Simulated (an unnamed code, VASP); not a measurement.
One calculation of Ta2N, two programs

INCAR

```
ALGO     = Normal         # electronic algorithm
EDIFF    = 1E-6           # SCF threshold, eV
ENCUT    = 520            # plane-wave cutoff, eV
ISIF     = 2              # what is computed and relaxed
ISMEAR   = 0              # smearing method
LASPH    = T              # aspherical terms in the spheres
LCHARG   = F              # write CHGCAR
LREAL    = F              # projectors in reciprocal space
LWAVE    = F              # write WAVECAR
NBANDS   = 50             # bands
NELM     = 100            # most SCF steps
PREC     = Accurate       # precision mode
SIGMA    = 0.15           # smearing width, eV
```

KPOINTS

```
k-points
0
Gamma
  9 9 8
```

Contents of POSCAR:

```
Ta2N
1.0
    5.3004953848      0.0000000000      0.0000000000
   -2.6502476924      4.5903636559      0.0000000000
    0.0000000000      0.0000000000      4.7524241620
Ta N
6 3
Direct
    0.6310702833      0.6310702833      0.7526041962
    0.0000000000      0.3689297167      0.7526041962
    0.3689297167      0.0000000000      0.7526041962
    0.3689297167      0.3689297167      0.2473958038
    0.0000000000      0.6310702833      0.2473958038
    0.6310702833      0.0000000000      0.2473958038
    0.6666666667      0.3333333333      0.5000000000
    0.3333333333      0.6666666667      0.5000000000
    0.0000000000      0.0000000000      0.0000000000
```

Input for the unnamed code:

```yaml
crystal:
  lattice:
    - [5.3004953848, 0.0, 0.0]
    - [-2.6502476924, 4.5903636559, 0.0]
    - [0.0, 0.0, 4.752424162]
  atoms:
    - { symbol: Ta, position: [0.6310702833, 0.6310702833, 0.7526041962] }
    - { symbol: Ta, position: [0.0, 0.3689297167, 0.7526041962] }
    - { symbol: Ta, position: [0.3689297167, 0.0, 0.7526041962] }
    - { symbol: Ta, position: [0.3689297167, 0.3689297167, 0.2473958038] }
    - { symbol: Ta, position: [0.0, 0.6310702833, 0.2473958038] }
    - { symbol: Ta, position: [0.6310702833, 0.0, 0.2473958038] }
    - { symbol: "N", position: [0.6666666667, 0.3333333333, 0.5] }
    - { symbol: "N", position: [0.3333333333, 0.6666666667, 0.5] }
    - { symbol: "N", position: [0.0, 0.0, 0.0] }
basis:
  ecutwfc: 520.0
kpoints:
  mp_grid: { grid: [9, 9, 8] }
hamiltonian:
  xc: lda
  pseudopotentials: { kind: paw, paw: { folder: soft_1 } }
scf:
  occupations: { method: gaussian, width: 0.15 }
output:
  forces: true
  stress: true
  eigenvalues: true
  write_density: true
  write_potential: true
  elf: true
  volumetric_format: npy
```

Alike in both runs: task single point; functional LDA; k mesh 9 × 9 × 8; occupations gaussian, width 0.15 eV; no spin polarisation.

|  | VASP | unnamed code |
| --- | --- | --- |
| version | VASP 6.6.1 | unnamed code |
| potentials or method | VASP PAW LDA potentials, release 64 (Ta_pv, N), cutoff 520 eV | scalar-relativistic, plane waves, PAW |
| valence electrons in the cell | 81 | 93 |

VASP gave:

| Property | Result |
| --- | --- |
| gap on the k mesh at the Fermi level (eV) | none |
| pressure (GPa) | 12.1 |
| traceless stress, the component that is largest in VASP (GPa) | 7.90 |
| rms of the force components (eV/Å) | 2.328 |

Estimate the unnamed code's values.

gap on the k mesh at the Fermi level (eV): none; pressure (GPa): 10.4; traceless stress, the component that is largest in VASP (GPa): 7.90; rms of the force components (eV/Å): 2.306.

LDA's correlation is that of Perdew and Zunger in VASP and of Perdew and Wang (1992) in the unnamed code. Atom by atom the forces differ by 0.025 eV/Å (rms over components). A gap of «none» marks a metal or a gap that the smearing closes. VASP's potentials hold 81 valence electrons a cell and the unnamed code's 93, so a difference there can come from the potentials and not from the codes.

Neither program's run includes spin-orbit coupling.

Run times:

- unnamed code: 10 s of wall time on 4 threads of an AMD EPYC 7R43 (Zen 3), started by `dft run input.yaml --threads 4 --pin off --max-ram 8192MiB --backend cpu --events-out ev --progress --plain --runs-dir out`.

Each run was timed once on a shared host, so it is rough. A run may also have computed things that aren't shown. The unnamed code was a development build.
